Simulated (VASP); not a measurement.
NbTe:

```
CELL_PARAMETERS angstrom
0.00000 3.01390 3.01390
3.01390 0.00000 3.01390
3.01390 3.01390 0.00000
ATOMIC_POSITIONS crystal
Nb 0.00000 0.00000 0.00000
Te 0.50000 0.50000 0.50000
```

The cell was generated, and may not be a known phase.

* Program: VASP 6.6.1
* Task: relaxation of cell and atoms
* Functional: PBE
* Potentials or basis: VASP PAW PBE potentials, release 64 (Nb_sv, Te)
* Cutoff: 500 eV
* k mesh: 6 × 6 × 6
* Occupations: gaussian, width 0.1 eV
* Spin: no spin polarisation

At the start: pressure -12.0 GPa; volume 27.38 Å³/atom.

Problem. How do energy, volume and symmetry change on relaxing?

Solution. Over 4 steps the energy falls by 196.6 meV/atom and the volume is 22.94 Å³/atom (-16.2 %); space group Fm-3m (No. 225, to 0.1 Å) before and after.

Step by step:
```
step  energy change (eV)  largest force (eV/Å)  pressure (GPa)  volume (Å³)
   1              0.0000                0.0000          -11.97        54.75
   2             -0.0883                0.0000           19.13        40.09
   3             -0.3930                0.0000           -0.36        46.05
   4             -0.3932                0.0000            0.00        45.89
```

Final structure:
```yaml
crystal:
  lattice:
    - [0.00000, 2.84158, 2.84158]
    - [2.84158, 0.00000, 2.84158]
    - [2.84158, 2.84158, 0.00000]
  atoms:
    - { symbol: Nb, position: [0.00000, 0.00000, 0.00000] }
    - { symbol: Te, position: [0.50000, 0.50000, 0.50000] }
```

Caveat: the volume moved by over 15 % at a fixed basis, so the end points are rough; the highest band is partly filled, so the run has too few bands.

Time and hardware: the PBE cell relaxation behind this (2 atoms in its input) needed 38 s (wall time) on one MPI rank of Intel Xeon (Emerald Rapids). Command: `mpirun -np 1 vasp_std > vasp.out`. The host was shared with other jobs.
